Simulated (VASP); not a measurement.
Pa2Ge: single point with PBEsol

Crystal: Pa2Ge.

```
Pa Ge
1.0
     0.00000    3.35472    3.35472
     3.35472    0.00000    3.35472
     3.35472    3.35472    0.00000
Pa Ge
2 1
Direct
  0.25000 0.25000 0.25000
  0.75000 0.75000 0.75000
  0.00000 0.00000 0.00000
```

| Property | Result |
| --- | --- |
| Program | VASP 6.6.1 |
| Task | single point |
| Functional | PBEsol |
| Potentials or basis | VASP PAW PBE potentials, release 64 (Pa, Ge_d) |
| Cutoff | 520 eV |
| k mesh | 8 × 8 × 8 |
| Occupations | gaussian, width 0.05 eV |
| Spin | collinear spin |
| Starting moments | [2.0, 2.0, 0.0] μB |

| Property | Result |
| --- | --- |
| Pressure | -2.0 GPa |
| Band gap on the k mesh | zero (filled and empty bands overlap) |
| Net moment | 0.00 μB per cell |
| Valence electrons inside the program's atomic spheres | Pa 10.79; Ge 12.61 |

Levels at points of the mesh, in eV from the Fermi level:
Spin up:
```
           k point  band 18  band 19  band 20  band 21  band 22  band 23
(0.00, 0.00, 0.00)    -1.94    -1.94    -1.31     0.61     0.61     0.61
(0.50, 0.00, 0.00)    -0.56    -0.44    -0.44     0.05     0.21     0.21
(0.50, 0.50, 0.00)    -1.27    -0.93    -0.86    -0.23     0.57     0.71
```
Spin down:
```
           k point  band 17  band 18  band 19  band 20  band 21  band 22  band 23  band 24
(0.00, 0.00, 0.00)    -3.97    -1.94    -1.94    -1.31     0.61     0.61     0.61     0.81
(0.50, 0.00, 0.00)    -2.58    -0.56    -0.44    -0.44     0.05     0.21     0.21     0.27
(0.50, 0.50, 0.00)    -1.41    -1.27    -0.93    -0.86    -0.23     0.57     0.71     0.71
```

Wall time 6.5 min on 1 thread of Intel(R) Xeon(R) Platinum 8175M CPU @ 2.50GHz (Skylake/Cascade Lake), with other jobs on the host, peak memory 0.31 GiB.

Caveat: the PAW data sets were made with another functional, which shifts forces and pressure a little; spin-orbit coupling is left out, which moves the levels of the heavy elements.
